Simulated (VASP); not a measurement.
The system is ZrS.

```
Zr S
1.0
     0.00000    2.56714    2.56714
     2.56714    0.00000    2.56714
     2.56714    2.56714    0.00000
Zr S
1 1
Direct
  0.00000 0.00000 0.00000
  0.50000 0.50000 0.50000
```

Base run:

| Quantity | Value |
| --- | --- |
| Program | VASP 6.6.1 |
| Functional | LDA |
| Potentials or basis | VASP PAW LDA potentials, release 64 (Zr_sv, S) |
| Cutoff | 520 eV |
| k mesh | 16 × 16 × 16 |
| Occupations | gaussian, width 0.15 eV |
| Spin | collinear spin |
| Starting moments | [0.8, 0.0] μB |
| Fixed moment | 0.8 μB |

Its results: pressure 1.9 GPa; site moments Zr +0.46; S +0.04 μB.

Task: After a change of settings the same cell gave: pressure 2.9 GPa; site moments Zr +0.57; S +0.05 μB. Which change was it?
A. fixed moment from 0.8 μB to 1 μB; moments at the start from [0.8, 0.0] to [1.0, 0.0]
B. fixed moment from 0.8 μB to 0.2 μB; moments at the start from [0.8, 0.0] to [0.2, 0.0]
C. fixed moment from 0.8 μB to 0.6 μB; moments at the start from [0.8, 0.0] to [0.6, 0.0]

Result: A.

Caveats: the total moment is fixed, so each spin has its own Fermi level and the state may be an excited one.

Time and hardware: 4 timed runs behind this (LDA single point; inputs of 2 atoms) took 81 to 84 s of wall time each, on one MPI rank of AMD EPYC 9R45 (Zen 5). Launch command: `mpirun -np 1 vasp_std > vasp.out`. The hosts were shared, so the times are rough.
